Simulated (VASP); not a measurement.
Write the native input for VASP 6.6.1 that does the following.

* Task: single point
* Functional: PBEsol
* Potentials or basis: VASP PAW PBE potentials, release 64 (Ti_sv, Co)
* Cutoff: 520 eV
* k mesh: 10 × 10 × 10
* Occupations: gaussian, width 0.1 eV
* Spin: no spin polarisation
* Dipole correction: no
* Further INCAR settings: ALGO = Fast; EDIFF = 1e-06; NBANDS = 39

The structure of TiCo2 lies in POSCAR:

```
TiCo2
1.0
   -0.0409539793      3.2517459584      3.2926999377
    3.2517459584     -0.0409539793      3.2926999377
    3.2107919791      3.2107919791      0.0000000000
Ti Co
2 4
Direct
    0.4995966499      0.4995966499      0.5004058359
    0.7504033501      0.7504033501      0.7495941641
    0.1250000000      0.1250000000      0.1250000000
    0.6250000000      0.1250000000      0.1250000000
    0.1250000000      0.1250000000      0.6250000000
    0.1250000000      0.6250000000      0.1250000000
```

This cell differs from its parent crystal: uniaxial strain along c: -2.0 %.

One way to write it, as run:

INCAR

```
SYSTEM = TiCo2
PREC = Accurate
ENCUT = 520
EDIFF = 1E-6
ISMEAR = 0
SIGMA = 0.1
LREAL = .FALSE.
LASPH = .TRUE.
NELM = 60
ALGO = Fast
ISIF = 2
LWAVE = .FALSE.
LCHARG = .TRUE.
GGA = PS
LELF = .TRUE.
LVHAR = .TRUE.
NBANDS = 39
```

KPOINTS

```
regular mesh
0
G
  10 10 10
  0 0 0
```

Potentials or basis: VASP PAW PBE potentials, release 64 (Ti_sv, Co).

Run with:

```bash
$ cat potpaw_PBE.64/Ti_sv/POTCAR potpaw_PBE.64/Co/POTCAR > POTCAR
$ mpirun -np 1 vasp_std > vasp.out
```

Results of the run:

```
Pressure               : 1.8 GPa
Largest force          : 0.027 eV/Å
Band gap on the k mesh : zero (bands 30 and 31 overlap by 0.73 eV)
```

Caveat: the cell differs from its parent crystal (uniaxial strain along c: -2.0 %); the PAW data sets were made with another functional, which shifts forces and pressure a little; the run has no spin polarisation.

It took 9.7 min on 1 thread of Intel(R) Xeon(R) 6975P-C (Granite Rapids), with other jobs on the host, peak memory 0.49 GiB.
